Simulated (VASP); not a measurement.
# MnF2 (P4_2/mnm) in VASP: single point with r2SCAN

Aim: the single point of MnF2 with r2SCAN.

Everything below comes from runs of VASP 6.6.1. Logs are shortened: lines on timing, memory, paths and dates and some standing lists are left out, and cuts for length are marked.

### 1 The cell of the first run

It takes space group P4_2/mnm (No. 136, tetragonal). Conventional cell: a = 4.874 Å, b = 4.874 Å, c = 3.311 Å, α = 90.00°, β = 90.00°, γ = 90.00°. Mn (site symmetry mmm) has 6 F at 2.10 to 2.13 Å within 2.8 Å. F (site symmetry m2m) has 3 Mn at 2.10 to 2.13 Å and 1 F at 2.68 Å within 2.8 Å.

### 2 Single point, r2SCAN, collinear spin, ferromagnetic start

POSCAR

```
MnF2
1.0
    4.8738000000      0.0000000000      0.0000000000
    0.0000000000      4.8738000000      0.0000000000
    0.0000000000      0.0000000000      3.3107000000
Mn F
2 4
Direct
    0.0000000000      0.0000000000      0.0000000000
    0.5000000000      0.5000000000      0.5000000000
    0.3053000000      0.3053000000      0.0000000000
    0.1947000000      0.8053000000      0.5000000000
    0.6947000000      0.6947000000      0.0000000000
    0.8053000000      0.1947000000      0.5000000000
```

INCAR.step1

```
SYSTEM = MnF2
  ALGO = Normal
  EDIFF = 1E-4
  ENCUT = 520
  GGA = PE
  ISMEAR = -1
  ISPIN = 2
  LASPH = .True.
  LCHARG = .False.
  LMAXMIX = 4
  LREAL = .False.
  LWAVE = .True.
  MAGMOM = 4.5 4.5 0 0 0 0
  NBANDS = 40
  NELM = 150
  PREC = Accurate
  SIGMA = 0.05
```

INCAR.step2

```
SYSTEM = MnF2
  ALGO = Normal
  EDIFF = 1E-7
  ENCUT = 520
  ISIF = 2
  ISMEAR = -1
  ISPIN = 2
  ISTART = 1
  LASPH = .True.
  LCHARG = .False.
  LMAXMIX = 4
  LMIXTAU = .True.
  LORBIT = 11
  LREAL = .False.
  LWAVE = .False.
  MAGMOM = 4.5 4.5 0 0 0 0
  METAGGA = R2SCAN
  NBANDS = 40
  NELM = 150
  PREC = Accurate
  SIGMA = 0.05
```

KPOINTS

```
k-points
0
Gamma
  6 6 8
  0 0 0
```

Potentials or basis: VASP PAW PBE potentials, release 64 (Mn_pv, F).

Launch:

```console
> cat potpaw_PBE.64/Mn_pv/POTCAR potpaw_PBE.64/F/POTCAR > POTCAR
> cp INCAR.step1 INCAR
> mpirun -np 1 vasp_std > vasp.out
> cp INCAR.step2 INCAR
> mpirun -np 1 vasp_std > vasp.out
```

OUTCAR:

```text
SYSTEM = MnF2
   EDIFF = 1E-7
   ENCUT = 520
   ISIF = 2
   ISMEAR = -1
   ISPIN = 2
   ISTART = 1
   LASPH = .True.
   LORBIT = 11
   LREAL = .False.
   METAGGA = R2SCAN
   NELM = 150
   PREC = Accurate

 ion  position               nearest neighbor table
   1  0.000  0.000  0.000-   3 2.10   5 2.10   4 2.13   6 2.13   4 2.13   6 2.13
   2  0.500  0.500  0.500-   4 2.10   6 2.10   5 2.13   3 2.13   3 2.13   5 2.13
   3  0.305  0.305  0.000-   1 2.10   2 2.13   2 2.13
   4  0.195  0.805  0.500-   2 2.10   1 2.13   1 2.13
   5  0.695  0.695  0.000-   1 2.10   2 2.13   2 2.13
   6  0.805  0.195  0.500-   2 2.10   1 2.13   1 2.13

  LATTYP: Found a simple tetragonal cell.
 ALAT       =     4.8738000000
 C/A-ratio  =     0.6792851574

  Lattice vectors:

 A1 = (   4.8738000000,   0.0000000000,   0.0000000000)
 A2 = (   0.0000000000,   4.8738000000,   0.0000000000)
 A3 = (   0.0000000000,   0.0000000000,   3.3107000000)

Analysis of symmetry for initial positions (statically):
=====================================================================
 Subroutine PRICEL returns:
 Original cell was already a primitive cell.

 Routine SETGRP: Setting up the symmetry group for a
 simple tetragonal supercell.

 Subroutine GETGRP returns: Found 16 space group operations
 (whereof  8 operations were pure point group operations)
 out of a pool of 16 trial point group operations.

The static configuration has the point symmetry D_2h.
 The point group associated with its full space group is D_4h.

Analysis of symmetry for dynamics (positions and initial velocities):
=====================================================================
 Subroutine PRICEL returns:
 Original cell was already a primitive cell.

 Routine SETGRP: Setting up the symmetry group for a
 simple tetragonal supercell.

 Subroutine GETGRP returns: Found 16 space group operations
 (whereof  8 operations were pure point group operations)
 out of a pool of 16 trial point group operations.

The dynamic configuration has the point symmetry D_2h.
 The point group associated with its full space group is D_4h.

Analysis of structural, dynamic, and magnetic symmetry:
=====================================================================
 Subroutine PRICEL returns:
 Original cell was already a primitive cell.

 Routine SETGRP: Setting up the symmetry group for a
 simple tetragonal supercell.

 Subroutine GETGRP returns: Found 16 space group operations
 (whereof  8 operations were pure point group operations)
 out of a pool of 16 trial point group operations.

The overall configuration has the point symmetry D_2h.
 The point group associated with its full space group is D_4h.

 Subroutine INISYM returns: Found 16 space group operations
 (whereof  8 operations are pure point group operations),
 and found     1 'primitive' translations

----------------------------------------------------------------------------------------

                                     Primitive cell

  volume of cell :      78.6421

  direct lattice vectors                    reciprocal lattice vectors
     4.873800000  0.000000000  0.000000000     0.205178711  0.000000000  0.000000000
     0.000000000  4.873800000  0.000000000     0.000000000  0.205178711  0.000000000
     0.000000000  0.000000000  3.310700000     0.000000000  0.000000000  0.302050926

  length of vectors
     4.873800000  4.873800000  3.310700000     0.205178711  0.205178711  0.302050926

  position of ions in fractional coordinates (direct lattice)
     0.000000000  0.000000000  0.000000000
     0.500000000  0.500000000  0.500000000
     0.305300000  0.305300000  0.000000000
     0.194700000  0.805300000  0.500000000
     0.694700000  0.694700000  0.000000000
     0.805300000  0.194700000  0.500000000

  ion indices of the primitive-cell ions
   primitive index   ion index
                 1           1
                 2           2
                 3           3
                 4           4
                 5           5
                 6           6

[... 31 lines left out ...]
  0.500000  0.000000  0.000000      2.000000
  0.166667  0.166667  0.000000      4.000000
  0.333333  0.166667  0.000000      8.000000
[... 16 lines left out ...]
  0.333333  0.000000  0.250000      8.000000
  0.500000  0.000000  0.250000      4.000000
 [... further k-points ...]
   k-points           NKPTS =     50   k-points in BZ     NKDIM =     50   number of bands    NBANDS=     40
   number of dos      NEDOS =    301   number of ions     NIONS =      6
   total plane-waves  NPLWV =  36288
   dimension x,y,z NGX =    36 NGY =   36 NGZ =   28
   dimension x,y,z NGXF=    72 NGYF=   72 NGZF=   56
   ions per type =               2   4
   NGX,Y,Z   is equivalent  to a cutoff of  12.28, 12.28, 14.06 a.u.
   NGXF,Y,Z  is equivalent  to a cutoff of  24.56, 24.56, 28.12 a.u.
 SYSTEM =  MnF2
   PREC   = accura    normal or accurate (medium, high low for compatibility)
   ISTART =      1    job   : 0-new  1-cont  2-samecut
   ICHARG =      0    charge: 1-file 2-atom 10-const
   ISPIN  =      2    spin polarized calculation?
   LNONCOLLINEAR =      F non collinear calculations
   LSORBIT =      F    spin-orbit coupling
   LASPH  =      T    aspherical Exc in radial PAW
   ENCUT  =  520.0 eV  38.22 Ry    6.18 a.u.   9.06  9.06  6.16*2*pi/ulx,y,z
   NELM   =    150;   NELMIN=  2; NELMDL=  0     # of ELM steps
   EDIFF  = 0.1E-06   stopping-criterion for ELM
   LREAL  =      F    real-space projection
   EDIFFG = 0.1E-05   stopping-criterion for IOM
   NSW    =      0    number of steps for IOM
   IBRION =     -1    ionic relax: 0-MD 1-quasi-New 2-CG
   NFREE  =      0    steps in history (QN), initial steepest desc. (CG)
   ISIF   =      2    stress and relaxation
   ISYM   =      2    0-nonsym 1-usesym 2-fastsym
   POTIM  = 0.5000    time-step for ionic-motion
   TEBEG  =    0.0;   TEEND  =   0.0 temperature during run
   PSTRESS=    0.0 pullay stress
   NELECT =      54.0000    total number of electrons
   NUPDOWN=      -1.0000    fix difference up-down
   EMIN   =  10.00;   EMAX   =-10.00  energy-range for DOS
   EFERMI =   0.00;   METHOD = LEGACY
   ISMEAR =    -1;   SIGMA  =   0.05  broadening in eV -4-tet -1-fermi 0-gaus
   EFERMI_NEDOS =   21; number of points for ismear=-14 and -15
   IALGO  =     38    algorithm
   IMIX   =      4    mixing-type and parameters
     AMIX     =   0.40;   BMIX     =  1.00
     AMIX_MAG =   1.60;   BMIX_MAG =  1.00
  volume/ion in A,a.u.               =      13.11        88.45
  Fermi-wavevector in a.u.,A,eV,Ry     =   1.444290  2.729312 28.381385  2.085973
  Thomas-Fermi vector in A             =   2.562601
   LORBIT       =     11    0 simple, 1 ext, 2 COOP (PROOUT), +10 PAW based schemes
   METAGGA = R2SCAN    functional components
   LHFCALC =     F    Hartree Fock is set to
   AEXX    =    0.0000 exact exchange contribution
   IVDW    =     0    specifies the selected vdW correction
   LEPSILON=     F    determine dielectric tensor
   LRPA    =     F    only Hartree local field effects (RPA)
 spin polarized calculation
  energy-cutoff  :      520.00
  volume of cell :       78.64
 maximum number of plane-waves:      2144
   NGX = 19   NGY = 19   NGZ = 13

 number of electron      54.0000033 magnetization      10.0000018

 Free energy of the ion-electron system (eV)
  ---------------------------------------------------
  ext. energy  EPLUGINS =         0.00000000
  ---------------------------------------------------
  free energy    TOTEN  =       -59.37221218 eV

  energy without entropy =      -59.37221218  energy(sigma->0) =      -59.37221218

 E-fermi :   3.7289     XC(G=0): -10.3580

 val. band max:        2.7996823450   @ k =   0.0000   0.0000   0.0000
 cond. band min:       4.5922134422   @ k =   0.0000   0.0000   0.0000
 fundamental gap:      1.7925310973
 Fermi energy:         3.7289096201

 spin component 1

 k-point     1 :       0.0000    0.0000    0.0000
  band No.  band energies     occupation
      1     -49.2395      1.00000
      2     -49.2395      1.00000
      3     -49.1890      1.00000
      4     -49.1890      1.00000
      5     -49.1873      1.00000
      6     -49.1856      1.00000
[... 997 lines left out ...]
     38      13.6634      0.00000
     39      14.4613      0.00000

 [... further k-points ...]

 spin component 2

 k-point     1 :       0.0000    0.0000    0.0000
  band No.  band energies     occupation
      1     -42.7161      1.00000
      2     -42.7161      1.00000
      3     -42.6463      1.00000
      4     -42.6463      1.00000
      5     -42.6365      1.00000
      6     -42.6335      1.00000
[... 997 lines left out ...]
     38      14.9512      0.00000
     39      15.6001      0.00000

 [... further k-points ...]

 [bands above 39 left out]

------------------------ aborting loop because EDIFF is reached ----------------------------------------

  FORCE on cell =-STRESS in cart. coord.  units (eV):
  Direction    XX          YY          ZZ          XY          YZ          ZX
  --------------------------------------------------------------------------------------
  -------------------------------------------------------------------------------------
  Total       -0.0007327     -0.0007327      0.1122385      0.0000000      0.0000000      0.0000000
  in kB       -0.0149279     -0.0149279      2.2866371      0.0000000      0.0000000      0.0000000
  external PRESSURE =       0.7522604 kB  Pullay stress =       0.0000000 kB

 VOLUME and BASIS-vectors are now :
 -----------------------------------------------------------------------------
  energy-cutoff  :      520.00
  volume of cell :       78.64
      direct lattice vectors                 reciprocal lattice vectors
     4.873800000  0.000000000  0.000000000     0.205178711  0.000000000  0.000000000
     0.000000000  4.873800000  0.000000000     0.000000000  0.205178711  0.000000000
     0.000000000  0.000000000  3.310700000     0.000000000  0.000000000  0.302050926

 POSITION                                       TOTAL-FORCE (eV/Angst)
 -----------------------------------------------------------------------------------
      0.00000      0.00000      0.00000         0.000000      0.000000      0.000000
      2.43690      2.43690      1.65535         0.000000      0.000000      0.000000
      1.48797      1.48797      0.00000        -0.014169     -0.014169     -0.000000
      0.94893      3.92487      1.65535         0.014169     -0.014169     -0.000000
      3.38583      3.38583      0.00000         0.014169      0.014169      0.000000
      3.92487      0.94893      1.65535        -0.014169      0.014169      0.000000
 -----------------------------------------------------------------------------------
    total drift:                                0.000000      0.000000      0.000000

  FREE ENERGIE OF THE ION-ELECTRON SYSTEM (eV)
  ---------------------------------------------------
  free  energy   TOTEN  =       -59.3722121845 eV

  energy  without entropy=      -59.3722121843  energy(sigma->0) =      -59.37221218

 total charge

# of ion       s       p       d       tot
------------------------------------------
    1        0.161   6.136   4.940  11.237
    2        0.161   6.136   4.940  11.237
    3        1.738   4.398   0.000   6.136
    4        1.738   4.398   0.000   6.136
    5        1.738   4.398   0.000   6.136
    6        1.738   4.398   0.000   6.136
--------------------------------------------------
tot          7.273  29.865   9.880  47.017

 magnetization (x)

# of ion       s       p       d       tot
------------------------------------------
    1        0.021   0.019   4.596   4.636
    2        0.021   0.019   4.596   4.636
    3        0.009   0.070   0.000   0.079
    4        0.009   0.070   0.000   0.079
    5        0.009   0.070   0.000   0.079
    6        0.009   0.070   0.000   0.079
--------------------------------------------------
tot          0.077   0.319   9.192   9.588
```

Run time: 20 min. Hardware: 1 thread of Oxide Virtual Turin-like, shared host; peak memory 0.34 GiB.

What came out:

| Property | Result |
| --- | --- |
| Free energy | -59.3722 eV |
| Pressure | 0.1 GPa |
| Largest force | 0.020 eV/Å |
| Band gap on the k mesh | 1.79 eV |
| Net moment | 10.00 μB per cell |
| Site moments | Mn +4.64; F +0.08 μB |
| Valence electrons inside the program's atomic spheres | Mn 11.24; F 6.14 |

Forces in eV/Å, atoms in the order of the input:
```
Mn   0.000  0.000  0.000
Mn   0.000  0.000  0.000
F   -0.014 -0.014  0.000
F    0.014 -0.014  0.000
F    0.014  0.014  0.000
F   -0.014  0.014  0.000
```

Caveat: the PAW data sets were made with another functional, which shifts forces and pressure a little; the run started ferromagnetic, and an antiferromagnetic order may lie lower in energy.
